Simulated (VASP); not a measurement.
# ZnO (P6_3mc) in VASP: relaxation of cell and atoms with PBE

Aim: the relaxation of cell and atoms of ZnO with PBE.

Program: VASP 6.6.1. These are calculated values, not measurements. Logs are shortened: lines on timing, memory, paths and dates and some standing lists are left out, and cuts for length are marked.

## (1) The cell of the first run

The structure is hexagonal, space group P6_3mc (No. 186). The conventional cell has a = 3.237 Å, b = 3.237 Å, c = 5.222 Å, α = 90.00°, β = 90.00°, γ = 120.00°. Zn (site symmetry 3m) has 4 O at 1.97 to 1.98 Å within 2.6 Å. Within 2.6 Å of O (site symmetry 3m) lie 4 Zn at 1.97 to 1.98 Å.

## (2) Relaxation of cell and atoms, PBE

File INCAR:

```
PREC = Accurate
ENCUT = 600
EDIFF = 1E-7
ISMEAR = 0
SIGMA = 0.1
LREAL = False
LASPH = True
NELM = 120
ALGO = Normal
ISIF = 3
LWAVE = False
LCHARG = False
GGA = PE
IBRION = 2
NSW = 90
EDIFFG = -0.04
GGA_COMPAT = False
NELMIN = 4
```

File KPOINTS:

```
regular mesh
0
Gamma
  6 6 4
```

File POSCAR:

```
ZnO
1.0
    3.2373509400      0.0000000000      0.0000000000
   -1.6186754700      2.8036282100      0.0000000000
    0.0000000000      0.0000000000      5.2220611600
Zn O
2 2
Direct
    0.6666666900      0.3333333400      0.5005917000
    0.3333333400      0.6666666900      0.0005917000
    0.6666666900      0.3333333400      0.8797183000
    0.3333333400      0.6666666900      0.3797183000
```

Potentials or basis: VASP PAW PBE potentials, release 64 (Zn, O).

On the command line:

```console
$ cat potpaw_PBE.64/Zn/POTCAR potpaw_PBE.64/O/POTCAR > POTCAR
$ mpirun -np 1 vasp_std > vasp.out
```

OUTCAR:

```text
PREC = Accurate
   ENCUT = 600
   EDIFF = 1E-7
   ISMEAR = 0
   LREAL = False
   LASPH = True
   NELM = 120
   ISIF = 3
   GGA = PE
   IBRION = 2
   NSW = 90
   EDIFFG = -0.04
   NELMIN = 4

 ion  position               nearest neighbor table
   1  0.667  0.333  0.501-   4 1.97   4 1.97   4 1.97   3 1.98
   2  0.333  0.667  0.001-   3 1.97   3 1.97   3 1.97   4 1.98
   3  0.667  0.333  0.880-   2 1.97   2 1.97   2 1.97   1 1.98
   4  0.333  0.667  0.380-   1 1.97   1 1.97   1 1.97   2 1.98

  LATTYP: Found a hexagonal cell.
 ALAT       =     3.2373509400
 C/A-ratio  =     1.6130661324

  Lattice vectors:

 A1 = (   3.2373509400,   0.0000000000,   0.0000000000)
 A2 = (  -1.6186754700,   2.8036282100,   0.0000000000)
 A3 = (   0.0000000000,   0.0000000000,   5.2220611600)

Analysis of symmetry for initial positions (statically):
=====================================================================
 Subroutine PRICEL returns:
 Original cell was already a primitive cell.

 Routine SETGRP: Setting up the symmetry group for a
 hexagonal supercell.

 Subroutine GETGRP returns: Found 12 space group operations
 (whereof  6 operations were pure point group operations)
 out of a pool of 24 trial point group operations.

The static configuration has the point symmetry C_3v.
 The point group associated with its full space group is C_6v.

Analysis of symmetry for dynamics (positions and initial velocities):
=====================================================================
 Subroutine PRICEL returns:
 Original cell was already a primitive cell.

 Routine SETGRP: Setting up the symmetry group for a
 hexagonal supercell.

 Subroutine GETGRP returns: Found 12 space group operations
 (whereof  6 operations were pure point group operations)
 out of a pool of 24 trial point group operations.

The dynamic configuration has the point symmetry C_3v.
 The point group associated with its full space group is C_6v.

 Subroutine INISYM returns: Found 12 space group operations
 (whereof  6 operations are pure point group operations),
 and found     1 'primitive' translations

----------------------------------------------------------------------------------------

                                     Primitive cell

  volume of cell :      47.3971

  direct lattice vectors                    reciprocal lattice vectors
     3.237350940  0.000000000  0.000000000     0.308894531  0.178340337  0.000000000
    -1.618675470  2.803628210  0.000000000     0.000000000  0.356680674  0.000000000
     0.000000000  0.000000000  5.222061160     0.000000000  0.000000000  0.191495268

  length of vectors
     3.237350940  3.237350988  5.222061160     0.356680679  0.356680674  0.191495268

  position of ions in fractional coordinates (direct lattice)
     0.666666690  0.333333340  0.500591700
     0.333333340  0.666666690  0.000591700
     0.666666690  0.333333340  0.879718300
     0.333333340  0.666666690  0.379718300

  ion indices of the primitive-cell ions
   primitive index   ion index
                 1           1
                 2           2
                 3           3
                 4           4

----------------------------------------------------------------------------------------

 KPOINTS: regular mesh

Automatic generation of k-mesh.
 Grid dimensions read from file:
 generate k-points for:    6    6    4

 Generating k-lattice:

  Cartesian coordinates                     Fractional coordinates (reciprocal lattice)
     0.051482422  0.029723390  0.000000000     0.166666667  0.000000000  0.000000000
     0.000000000  0.059446779  0.000000000     0.000000000  0.166666667  0.000000000
     0.000000000  0.000000000  0.047873817     0.000000000  0.000000000  0.250000000

  Length of vectors
     0.059446780  0.059446779  0.047873817

  Shift w.r.t. Gamma in fractional coordinates (k-lattice)
     0.000000000  0.000000000  0.000000000

 Subroutine IBZKPT returns following result:
 ===========================================

 Found     21 irreducible k-points:

 Following reciprocal coordinates:
            Coordinates               Weight
  0.000000  0.000000  0.000000      1.000000
  0.166667 -0.000000  0.000000      6.000000
  0.333333 -0.000000  0.000000      6.000000
  0.500000 -0.000000  0.000000      3.000000
  0.166667  0.166667  0.000000      6.000000
  0.333333  0.166667  0.000000     12.000000
[... 13 lines left out ...]
  0.333333  0.166667  0.500000     12.000000
  0.333333  0.333333  0.500000      2.000000
   k-points           NKPTS =     21   k-points in BZ     NKDIM =     21   number of bands    NBANDS=     22
   number of dos      NEDOS =    301   number of ions     NIONS =      4
   total plane-waves  NPLWV =  32928
   dimension x,y,z NGX =    28 NGY =   28 NGZ =   42
   dimension x,y,z NGXF=    56 NGYF=   56 NGZF=   84
   ions per type =               2   2
   NGX,Y,Z   is equivalent  to a cutoff of  14.38, 14.38, 13.37 a.u.
   NGXF,Y,Z  is equivalent  to a cutoff of  28.76, 28.76, 26.74 a.u.
 SYSTEM =  unknown system
   PREC   = accura    normal or accurate (medium, high low for compatibility)
   ISTART =      0    job   : 0-new  1-cont  2-samecut
   ICHARG =      2    charge: 1-file 2-atom 10-const
   ISPIN  =      1    spin polarized calculation?
   LNONCOLLINEAR =      F non collinear calculations
   LSORBIT =      F    spin-orbit coupling
   LASPH  =      T    aspherical Exc in radial PAW
   ENCUT  =  600.0 eV  44.10 Ry    6.64 a.u.   6.47  6.47 10.43*2*pi/ulx,y,z
   NELM   =    120;   NELMIN=  4; NELMDL= -5     # of ELM steps
   EDIFF  = 0.1E-06   stopping-criterion for ELM
   LREAL  =      F    real-space projection
   EDIFFG = -.4E-01   stopping-criterion for IOM
   NSW    =     90    number of steps for IOM
   IBRION =      2    ionic relax: 0-MD 1-quasi-New 2-CG
   NFREE  =      1    steps in history (QN), initial steepest desc. (CG)
   ISIF   =      3    stress and relaxation
   ISYM   =      2    0-nonsym 1-usesym 2-fastsym
   POTIM  = 0.5000    time-step for ionic-motion
   TEBEG  =    0.0;   TEEND  =   0.0 temperature during run
   PSTRESS=    0.0 pullay stress
   NELECT =      36.0000    total number of electrons
   NUPDOWN=      -1.0000    fix difference up-down
   EMIN   =  10.00;   EMAX   =-10.00  energy-range for DOS
   EFERMI =   0.00;   METHOD = LEGACY
   ISMEAR =     0;   SIGMA  =   0.10  broadening in eV -4-tet -1-fermi 0-gaus
   EFERMI_NEDOS =   21; number of points for ismear=-14 and -15
   IALGO  =     38    algorithm
   IMIX   =      4    mixing-type and parameters
     AMIX     =   0.40;   BMIX     =  1.00
     AMIX_MAG =   1.60;   BMIX_MAG =  1.00
  volume/ion in A,a.u.               =      11.85        79.96
  Fermi-wavevector in a.u.,A,eV,Ry     =   1.493682  2.822651 30.355785  2.231087
  Thomas-Fermi vector in A             =   2.606052
   LORBIT       =      0    0 simple, 1 ext, 2 COOP (PROOUT), +10 PAW based schemes
   GGA     = PE    functional components
   LHFCALC =     F    Hartree Fock is set to
   AEXX    =    0.0000 exact exchange contribution
   IVDW    =     0    specifies the selected vdW correction
   LEPSILON=     F    determine dielectric tensor
   LRPA    =     F    only Hartree local field effects (RPA)
 conjugate gradient relaxation of ions
 non-spin polarized calculation
 Gauss-broadening in eV      SIGMA  =   0.10
  energy-cutoff  :      600.00
  volume of cell :       47.40
 maximum number of plane-waves:      1599
 NGX is ok and might be reduce to    28

--------------------------------------- Ionic step        1  -------------------------------------------

 number of electron      36.0000008 magnetization

 Free energy of the ion-electron system (eV)
  ---------------------------------------------------
  ext. energy  EPLUGINS =         0.00000000
  ---------------------------------------------------
  free energy    TOTEN  =       -17.81719543 eV

  energy without entropy =      -17.81719543  energy(sigma->0) =      -17.81719543

------------------------ aborting loop because EDIFF is reached ----------------------------------------

  FORCE on cell =-STRESS in cart. coord.  units (eV):
  Direction    XX          YY          ZZ          XY          YZ          ZX
  --------------------------------------------------------------------------------------
  -------------------------------------------------------------------------------------
  Total        1.9075171      1.9075172      1.9182190      0.0000000      0.0000000      0.0000000
  in kB       64.4802726     64.4802751     64.8420320      0.0000000      0.0000000      0.0000000
  external PRESSURE =      64.6008599 kB  Pullay stress =       0.0000000 kB

 VOLUME and BASIS-vectors are now :
 -----------------------------------------------------------------------------
  energy-cutoff  :      600.00
  volume of cell :       47.40
      direct lattice vectors                 reciprocal lattice vectors
     3.237350940  0.000000000  0.000000000     0.308894531  0.178340337  0.000000000
    -1.618675470  2.803628210  0.000000000     0.000000000  0.356680674  0.000000000
     0.000000000  0.000000000  5.222061160     0.000000000  0.000000000  0.191495268

 POSITION                                       TOTAL-FORCE (eV/Angst)
 -----------------------------------------------------------------------------------
      1.61868      0.93454      2.61412        -0.000000      0.000000     -0.002050
     -0.00000      1.86909      0.00309         0.000000      0.000000     -0.002050
      1.61868      0.93454      4.59394        -0.000000     -0.000000      0.002050
     -0.00000      1.86909      1.98291         0.000000      0.000000      0.002050
 -----------------------------------------------------------------------------------
    total drift:                               -0.000076     -0.000025     -0.001806

  FREE ENERGIE OF THE ION-ELECTRON SYSTEM (eV)
  ---------------------------------------------------
  free  energy   TOTEN  =       -17.8171954286 eV
[... 17 lines left out ...]
 VOLUME and BASIS-vectors are now :
 -----------------------------------------------------------------------------
  energy-cutoff  :      600.00
  volume of cell :       50.75
      direct lattice vectors                 reciprocal lattice vectors
     3.311829183  0.000000000  0.000000000     0.301947940  0.174329721 -0.000000000
    -1.655914591  2.868128264 -0.000000000     0.000000000  0.348659442 -0.000000000
     0.000000000  0.000000000  5.342873514    -0.000000000  0.000000000  0.187165202

 POSITION                                       TOTAL-FORCE (eV/Angst)
 -----------------------------------------------------------------------------------
      1.65591      0.95604      2.67450        -0.000000      0.000000     -0.001257
     -0.00000      1.91209      0.00306         0.000000      0.000000     -0.001257
      1.65591      0.95604      4.70032         0.000000     -0.000000      0.001257
     -0.00000      1.91209      2.02889        -0.000000      0.000000      0.001257
 -----------------------------------------------------------------------------------
    total drift:                               -0.000079     -0.000026      0.000787

  FREE ENERGIE OF THE ION-ELECTRON SYSTEM (eV)
  ---------------------------------------------------
  free  energy   TOTEN  =       -17.8489165740 eV

  energy  without entropy=      -17.8489165649  energy(sigma->0) =      -17.84891657

--------------------------------------- Ionic step        3  -------------------------------------------

 number of electron      36.0000014 magnetization

 Free energy of the ion-electron system (eV)
  ---------------------------------------------------
  ext. energy  EPLUGINS =         0.00000000
  ---------------------------------------------------
  free energy    TOTEN  =       -17.85934075 eV

  energy without entropy =      -17.85934074  energy(sigma->0) =      -17.85934074

 E-fermi :   1.2110     XC(G=0): -10.6946

 val. band max:        0.8468126165   @ k =   0.0000   0.0000   0.0000
 cond. band min:       1.5660637337   @ k =   0.0000   0.0000   0.0000
 fundamental gap:      0.7192511172
 Fermi energy:         1.2109907389

 k-point     1 :       0.0000    0.0000    0.0000
  band No.  band energies     occupation
      1     -16.9276      2.00000
      2     -16.2679      2.00000
      3      -4.6656      2.00000
      4      -4.6656      2.00000
      5      -4.6263      2.00000
      6      -4.4927      2.00000
[... 14 lines left out ...]
     21       8.9040      0.00000
     22      13.5403      0.00000

 k-point     2 :       0.1667   -0.0000    0.0000
  band No.  band energies     occupation
      1     -16.7927      2.00000
      2     -16.2098      2.00000
      3      -4.7939      2.00000
      4      -4.5894      2.00000
      5      -4.5656      2.00000
      6      -4.4825      2.00000
[... 502 lines left out ...]
 VOLUME and BASIS-vectors are now :
 -----------------------------------------------------------------------------
  energy-cutoff  :      600.00
  volume of cell :       49.58
      direct lattice vectors                 reciprocal lattice vectors
     3.286298759  0.000000000  0.000000000     0.304293697  0.175684045 -0.000000000
    -1.643149380  2.846018268 -0.000000000     0.000000000  0.351368089 -0.000000000
     0.000000000  0.000000000  5.301460204    -0.000000000  0.000000000  0.188627277

 POSITION                                       TOTAL-FORCE (eV/Angst)
 -----------------------------------------------------------------------------------
      1.64315      0.94867      2.65380         0.000000     -0.000000     -0.001466
     -0.00000      1.89735      0.00307        -0.000000     -0.000000     -0.001466
      1.64315      0.94867      4.66386         0.000000      0.000000      0.001466
     -0.00000      1.89735      2.01313        -0.000000      0.000000      0.001466
 -----------------------------------------------------------------------------------
    total drift:                               -0.000078     -0.000026     -0.000014

  FREE ENERGIE OF THE ION-ELECTRON SYSTEM (eV)
  ---------------------------------------------------
  free  energy   TOTEN  =       -17.8593407457 eV

  energy  without entropy=      -17.8593407430  energy(sigma->0) =      -17.85934074

 reached required accuracy - stopping structural energy minimisation
```

Run time: 79 s. Hardware: 1 thread of Intel Xeon 8481C, shared host; peak memory 0.19 GiB.

What came out:

```yaml
Free_energy: -17.8593 eV
Relaxed_volume: 12.40 Å³/atom
Relaxed_cell: a = 3.286 Å, b = 3.286 Å, c = 5.301 Å, α = 90.00°, β = 90.00°, γ = 120.00°
Space_group_after_relaxing_to_0.1_Å: P6_3mc (No. 186)
Energy_gained_by_relaxing: 10.5 meV/atom
Ionic_steps: 3
Pressure_after_relaxing: 0.0 GPa
Band_gap_on_the_k_mesh: 0.72 eV
```

Step by step:
```tsv
step	energy change (eV)	largest force (eV/Å)	pressure (GPa)	volume (Å³)
1	0.0000	0.0020	6.46	47.40
2	-0.0317	0.0013	-2.78	50.75
3	-0.0421	0.0015	0.03	49.58
```

Final structure:
```
Zn O
1.0
     3.28630    0.00000    0.00000
    -1.64315    2.84602    0.00000
     0.00000    0.00000    5.30146
Zn O
2 2
Direct
  0.66667 0.33333 0.50058
  0.33333 0.66667 0.00058
  0.66667 0.33333 0.87973
  0.33333 0.66667 0.37973
```

Caveat: semilocal functionals underestimate gaps, and a narrow one can read as zero.
